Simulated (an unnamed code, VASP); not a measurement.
## CoO in VASP and in the unnamed code

```
Co O
1.0
     0.00000    2.10269    2.10269
     2.10269    0.00000    2.10269
     2.10269    2.10269    0.00000
Co O
1 1
Direct
  0.00000 0.00000 0.00000
  0.50000 0.50000 0.50000
```

Alike in both runs: task single point; functional BLYP; dispersion D3(BJ); k mesh 11 × 11 × 11; occupations fermi-dirac, width 0.05 eV; collinear spin.

|  | VASP | unnamed code |
| --- | --- | --- |
| version | VASP 6.6.1 | unnamed code |
| potentials or method | VASP PAW PBE potentials, release 64 (Co_sv, O_h) | unnamed-code PAW |
| plane-wave cutoff (eV) | 1340 | 420 |
| valence electrons in the cell | 23 | 23 |

|  | VASP | unnamed code | unnamed code less VASP |
| --- | --- | --- | --- |
| gap on the k mesh at the Fermi level (eV) | none | none | - |
| pressure (GPa) | 1.6 | 2.4 | +0.82 |
| net moment per atom (μB) | 1.24 | 1.28 | +0.035 |
| size of the moment on the site where the two differ most (μB) | 0.16 | 0.23 | +0.073 |

VASP's potentials were made for PBE, not for BLYP. Site moments also hang on the region over which each program counts them. A gap of «none» marks a metal or a gap that the smearing closes.

Time and hardware:

|  | VASP | unnamed code |
| --- | --- | --- |
| wall time | not given | 3.3 s |
| run on | 1 core | 2 threads |
| processor | Intel Xeon Platinum 8259CL (Skylake/Cascade Lake) | Arm Neoverse V1 |
| launch command | `mpirun -np 1 vasp_std > vasp.out` | `dft run input.yaml --threads 2 --pin off --max-ram 5120MiB --backend cpu --events-out ev --progress --plain --runs-dir out` |

Each time is that of a single run on a host shared with other jobs, which can slow it. A time includes anything else that the run computed. The unnamed code was a development build.
